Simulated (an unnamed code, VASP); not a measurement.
## AlNi in VASP and in the unnamed code

Contents of INCAR:

```
SYSTEM = AlNi
  ALGO = Normal
  EDIFF = 1E-7
  ENCUT = 520
  GGA = PE
  ISIF = 2
  ISMEAR = 0
  LASPH = .TRUE.
  LCHARG = .FALSE.
  LREAL = .FALSE.
  LWAVE = .FALSE.
  NBANDS = 14
  NELM = 100
  PREC = Accurate
  SIGMA = 0.15
```

KPOINTS

```
k-points
0
G
  20 20 20
  0 0 0
```

The input POSCAR:

```
AlNi
1.0
    3.0377377044      0.0000000000      0.0000000000
    0.0000000000      3.0377377044      0.0000000000
    0.0000000000      0.0000000000      3.0377377044
Al Ni
1 1
Direct
    0.0000000000      0.0000000000      0.0000000000
    0.5000000000      0.5000000000      0.5000000000
```

Input for the unnamed code:

```yaml
crystal:
  lattice:
    - [3.0377377044, 0.0, 0.0]
    - [0.0, 3.0377377044, 0.0]
    - [0.0, 0.0, 3.0377377044]
  atoms:
    - { symbol: Al, position: [0.0, 0.0, 0.0] }
    - { symbol: Ni, position: [0.5, 0.5, 0.5] }
basis:
  ecutwfc: 420
kpoints:
  mp_grid: { grid: [20, 20, 20] }
hamiltonian:
  xc: pbe
scf:
  occupations: { method: gaussian, width: 0.15 }
output:
  forces: true
  stress: true
  eigenvalues: true
```

Change from the starting cell: strain +0.050 along x and y, +0.050 along z, atoms carried along.

Alike in both runs: task single point; functional PBE; k mesh 20 × 20 × 20; occupations gaussian, width 0.15 eV; no spin polarisation.

|  | VASP | unnamed code |
| --- | --- | --- |
| version | VASP 6.6.1 | unnamed code |
| potentials or method | VASP PAW PBE potentials, release 64 (Al, Ni) | scalar-relativistic, plane waves, PAW |
| plane-wave cutoff (eV) | 520 | 420 |
| valence electrons in the cell | 13 | 21 |

|  | VASP | unnamed code | unnamed code less VASP |
| --- | --- | --- | --- |
| gap on the k mesh at the Fermi level (eV) | none | none | - |
| pressure (GPa) | -16.8 | -16.9 | -0.10 |

A gap of «none» marks a metal or a gap that the smearing closes. VASP's potentials hold 13 valence electrons a cell and the unnamed code's 21, so a difference there can come from the potentials and not from the codes.

How long it took:

|  | VASP | unnamed code |
| --- | --- | --- |
| wall time | not given | 2.4 s |
| run on | 1 core | 2 threads |
| processor | Intel Xeon 8259CL | Arm Neoverse V2 |
| launch command | `mpirun -np 1 vasp_std > vasp.out` | `dft run input.yaml --threads 2 --pin off --max-ram 5120MiB --backend cpu --events-out ev --progress --plain --runs-dir out` |

Each time is that of a single run on a host shared with other jobs, which can slow it. A run may also have computed things that aren't shown. The unnamed code was a development build.
